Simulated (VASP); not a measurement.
A run of VASP 6.6.1:

INCAR

```
SYSTEM = KCd3
  ALGO = Normal
  EDIFF = 1E-6
  ENCUT = 500
  GGA = PS
  GGA_COMPAT = .FALSE.
  ISIF = 2
  ISMEAR = -1
  LASPH = .TRUE.
  LCHARG = .FALSE.
  LREAL = .FALSE.
  LWAVE = .FALSE.
  NBANDS = 30
  NELM = 120
  PREC = Accurate
  SIGMA = 0.15
```

The input KPOINTS:

```
k-points
0
G
  5 5 5
  0 0 0
```

POSCAR

```
KCd3
1.0
    0.0000000000      3.8444434636      3.8444434636
    3.8444434636      0.0000000000      3.8444434636
    3.8444434636      3.8444434636      0.0000000000
K Cd
1 3
Direct
    0.0000000000      0.0000000000      0.0000000000
    0.2500000000      0.2500000000      0.2500000000
    0.7500000000      0.7500000000      0.7500000000
    0.5000000000      0.5000000000      0.5000000000
```

Potentials or basis: VASP PAW PBE potentials, release 64 (K_sv, Cd).

Run with:

```bash
$ cat potpaw_PBE.64/K_sv/POTCAR potpaw_PBE.64/Cd/POTCAR > POTCAR
$ mpirun -np 1 vasp_std > vasp.out
```

Hardware: 1 thread of Intel Xeon 8481C, on a shared host.

Task: How long does it take, and how much memory?

Result: Wall time 20 s on 1 thread of Intel Xeon 8481C (shared host), peak memory 0.25 GiB. Counts: scf iterations 11, k points 10.
